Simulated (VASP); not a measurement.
A run of VASP 6.6.1 is set up as follows.

INCAR

```
PREC = Accurate
ENCUT = 400
EDIFF = 1E-6
ISMEAR = -1
SIGMA = 0.05
LREAL = False
LASPH = True
NELM = 120
ALGO = Normal
ISIF = 2
LWAVE = False
LCHARG = False
GGA = PE
NBANDS = 46
GGA_COMPAT = False
```

KPOINTS

```
Automatic mesh
0
Gamma
  4 3 2
```

POSCAR

```
Ca2Zr2MoH2Se2
1.0
   -3.6328710000      0.0045360000     -0.0378910000
   -0.8714520000      6.4654800000      0.0884320000
   -0.0772720000     -0.1057980000     -7.1309390000
Ca H Zr Se Mo
2 2 2 2 1
Direct
    0.3345623432      0.9712111728      0.6205125643
    0.8178292454      0.2759196749      0.8696176984
    0.4034430789      0.1147854020      0.8756000915
    0.7256645872      0.1202202071      0.5885835170
    0.4277392078      0.4415306432      0.5943663200
    0.8653517719      0.7941520361      0.8437242850
    0.0060636195      0.2853486449      0.2528730360
    0.7445343604      0.7659680593      0.2210285260
    0.4433598126      0.4699134564      0.1002300034
```

Potentials or basis: VASP PAW PBE potentials, release 64 (Ca_sv, H, Zr_sv, Se, Mo_sv).

The run is started by

```sh
$ cat potpaw_PBE.64/Ca_sv/POTCAR potpaw_PBE.64/H/POTCAR potpaw_PBE.64/Zr_sv/POTCAR potpaw_PBE.64/Se/POTCAR potpaw_PBE.64/Mo_sv/POTCAR > POTCAR
$ mpirun -np 1 vasp_std > vasp.out
```

Predict the largest force.

4.451 eV/Å.

Predict the band gap on the k mesh.

zero (filled and empty bands touch).

What does it give for the pressure?

6.8 GPa.

Forces in eV/Å, atoms in the order of the input:
```
Ca   1.743 -0.277  3.795
Ca  -2.696 -1.282  0.327
H    0.453 -1.206 -0.332
H   -1.337  1.139 -0.368
Zr   0.104  1.821  2.238
Zr   0.686 -2.913 -2.837
Se   0.768 -1.601 -2.022
Se  -0.865  0.303  0.741
Mo   1.145  4.015 -1.542
```

Caveat: the k points lie up to 0.44 Å⁻¹ apart.

Run time: the PBE single point behind this (9 atoms in its input) took 2.2 min (wall time) on one MPI rank of Intel Xeon 8481C. The host was shared with other jobs.
